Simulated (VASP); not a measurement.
# Hg: single point with PBE

Crystal: Hg.

```xyz
1
Lattice="0.0000 2.5789 2.5789 2.5789 0.0000 2.5789 2.5789 2.5789 0.0000" Properties=species:S:1:pos:R:3 pbc="T T T"
Hg    0.0000    0.0000    0.0000
```

```
Program                : VASP 6.6.1
Task                   : single point
Functional             : PBE
Potentials or basis    : VASP PAW PBE potentials, release 64 (Hg)
Cutoff                 : 520 eV
k mesh                 : 37 × 37 × 37
Occupations            : fermi-dirac, width 0.0612256 eV
Spin                   : no spin polarisation
Dipole correction      : no
Further INCAR settings : ALGO = Normal; EDIFF = 1e-06; NBANDS = 12
```

```yaml
Pressure: -0.3 GPa
Band_gap_on_the_k_mesh: 0.61 eV (least direct gap 1.58 eV)
```

Levels at points of the mesh, in eV from the valence-band top:
```
           k point  band 2  band 3  band 4  band 5  band 6  band 7  band 8  band 9  band 10  band 11
(0.00, 0.00, 0.00)   -5.32   -5.32   -5.32   -5.04   -5.04   12.23   12.23   12.23    13.44    15.69
```

It took 3.3 min on 1 thread of Intel(R) Xeon(R) Platinum 8488C (Sapphire Rapids) (shared host), peak memory 0.59 GiB.

Caveat: spin-orbit coupling is left out, which moves the levels of the heavy elements; an odd mesh through Γ misses points on the zone boundary, where band edges can lie.
